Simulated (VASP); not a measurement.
**AlP: single point with PBE**

System: AlP.

```xyz
4
Lattice="0.0000 2.7255 2.7255 2.7255 0.0000 2.7255 6.0284 6.0284 -0.5774" Properties=species:S:1:pos:R:3 pbc="T T T"
Al    0.0000    0.0000    0.0000
Al    2.7255    2.7255    0.0000
P     1.3628    1.3628    1.3627
P     4.0883    4.0883    1.3628
```

```json
{
  "Program": "VASP 6.6.1",
  "Task": "single point",
  "Functional": "PBE",
  "Potentials or basis": "VASP PAW PBE potentials, release 64 (Al, P)",
  "Cutoff": "400 eV",
  "k mesh": "4 × 4 × 4",
  "Occupations": "methfessel-paxton, width 0.089 eV",
  "Spin": "no spin polarisation"
}
```

- Largest force: 1.118 eV/Å
- Band gap on the k mesh: 0.66 eV (least direct gap 1.07 eV)

Forces on the atoms (eV/Å):
```
Al  -0.423 -0.423  0.423
Al   0.631  0.631 -0.631
P   -0.645 -0.645  0.645
P    0.438  0.438 -0.438
```

Levels at points of the mesh, in eV from the valence-band top:
| k point | band 4 | band 5 | band 6 | band 7 | band 8 | band 9 | band 10 | band 11 | band 12 | band 13 |
| --- | --- | --- | --- | --- | --- | --- | --- | --- | --- | --- |
| (0.00, 0.00, 0.00) | -1.30 | -1.30 | -0.49 | 0.00 | 0.00 | 1.07 | 2.55 | 4.04 | 4.10 | 4.10 |
| (0.50, 0.00, 0.00) | -5.13 | -2.62 | -2.46 | -1.03 | -0.55 | 0.66 | 1.62 | 2.77 | 3.76 | 5.07 |
| (0.00, 0.00, 0.50) | -2.38 | -1.29 | -1.29 | -0.04 | -0.04 | 2.52 | 3.07 | 4.09 | 4.20 | 4.20 |
| (0.50, 0.00, 0.50) | -4.98 | -2.86 | -2.42 | -1.65 | -1.12 | 1.86 | 2.49 | 3.18 | 4.28 | 4.96 |

It took 10 s on 1 thread of Intel(R) Xeon(R) 6975P-C (Granite Rapids), on a shared host, peak memory 0.19 GiB.

Caveat: the k points lie up to 0.48 Å⁻¹ apart.
